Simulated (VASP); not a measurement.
SnO2, 6 atoms in the cell. Symmetry: P4_2/mnm, No. 136, tetragonal system. Conventional cell: a = 4.761 Å, b = 4.761 Å, c = 3.200 Å, α = 90.00°, β = 90.00°, γ = 90.00°. Sn (site symmetry mmm) has 6 O at 2.06 to 2.07 Å within 2.7 Å. Within 2.7 Å of O (site symmetry m2m) lie 3 Sn at 2.06 to 2.07 Å and 1 O at 2.61 Å. 

| Quantity | Value |
| --- | --- |
| Program | VASP 6.6.1 |
| Task | single point |
| Functional | PBE |
| Potentials or basis | VASP PAW PBE potentials, release 64 (Sn_d, O) |
| Cutoff | 600 eV |
| k mesh | 2 × 2 × 4 |
| Occupations | gaussian, width 0.01 eV |
| Spin | no spin polarisation |
| Dipole correction | no |
| Further INCAR settings | ALGO = Normal; EDIFF = 1e-06; NBANDS = 35 |

Potentials or basis: VASP PAW PBE potentials, release 64 (Sn_d, O).

Launch:

```sh
$ cat potpaw_PBE.64/Sn_d/POTCAR potpaw_PBE.64/O/POTCAR > POTCAR
$ mpirun -np 1 vasp_std > vasp.out
```

Hardware: 1 thread of Intel Xeon 8259CL (shared host).

Problem. Estimate the wall time of this run.

Solution. Run time: 27 s on 1 thread of Intel Xeon 8259CL (shared host), peak memory 0.2 GiB. Counts: scf iterations 12, k points 9.
